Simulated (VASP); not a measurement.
# EuTe2: single point with PBE+U

EuTe2:

```xyz
3
Lattice="2.6739 1.5438 4.3618 -2.6739 1.5438 4.3618 0.0000 -3.0876 4.3618" Properties=species:S:1:pos:R:3 pbc="T T T"
Eu    0.0000    0.0000    0.0000
Te    0.0000    0.0000    3.2723
Te    0.0000    0.0000    9.8131
```

```
Program             : VASP 6.6.1
Task                : single point
Functional          : PBE
Potentials or basis : VASP PAW PBE potentials, release 64 (Eu, Te)
Cutoff              : 520 eV
k mesh              : 8 × 8 × 8
Occupations         : gaussian, width 0.05 eV
Spin                : collinear spin, ferromagnetic start
Starting moments    : [7.6, 0.09, 0.09] μB
Hubbard terms       : Eu f U = 6.0 eV
```

| Quantity | Value |
| --- | --- |
| Pressure | 1.3 GPa |
| Net moment | 7.29 μB per cell |
| Site moments | Eu +6.68; Te +0.08 μB |
| Valence electrons inside the program's atomic spheres | Eu 14.85; Te 3.37 |

Levels at points of the mesh, in eV from the Fermi level:
Spin up:
| k point | band 16 | band 17 | band 18 | band 19 | band 20 | band 21 |
| --- | --- | --- | --- | --- | --- | --- |
| (0.00, 0.00, 0.00) | -0.61 | 0.32 | 0.32 | 0.32 | 2.53 | 2.53 |
| (0.50, 0.00, 0.00) | -1.17 | -0.86 | -0.86 | -0.47 | 3.10 | 3.10 |
| (0.50, 0.50, 0.00) | -0.85 | -0.16 | -0.15 | 1.31 | 1.92 | 3.71 |
| (0.50, 0.50, 0.50) | -1.17 | -0.86 | -0.86 | -0.47 | 3.10 | 3.10 |
Spin down:
```
           k point  band 9  band 10  band 11  band 12  band 13  band 14
(0.00, 0.00, 0.00)   -2.75     0.28     0.28     0.28     3.06     3.06
(0.50, 0.00, 0.00)   -1.78    -1.47    -1.17    -1.17     3.78     3.78
(0.50, 0.50, 0.00)   -2.52     0.10     0.11     1.16     2.37     4.52
(0.50, 0.50, 0.50)   -1.78    -1.47    -1.17    -1.17     3.78     3.78
```

Eigenvalues of the final occupation matrices:
```tsv
site	spin	trace	eigenvalues
site 1 f	1	6.74	0.88 0.97 0.97 0.97 0.98 0.98 0.98
site 1 f	2	0.01	0.00 0.00 0.00 0.00 0.00 0.00 0.00
```

Run time: 5.2 min on 1 thread of Intel(R) Xeon(R) 6975P-C (Granite Rapids) (shared host), peak memory 0.52 GiB.

Caveat: spin-orbit coupling is left out, which moves the levels of the heavy elements; a cell with one magnetic atom can't hold antiferromagnetic order, which such compounds often take. The state reached can hang on the start; a lower one may exist.
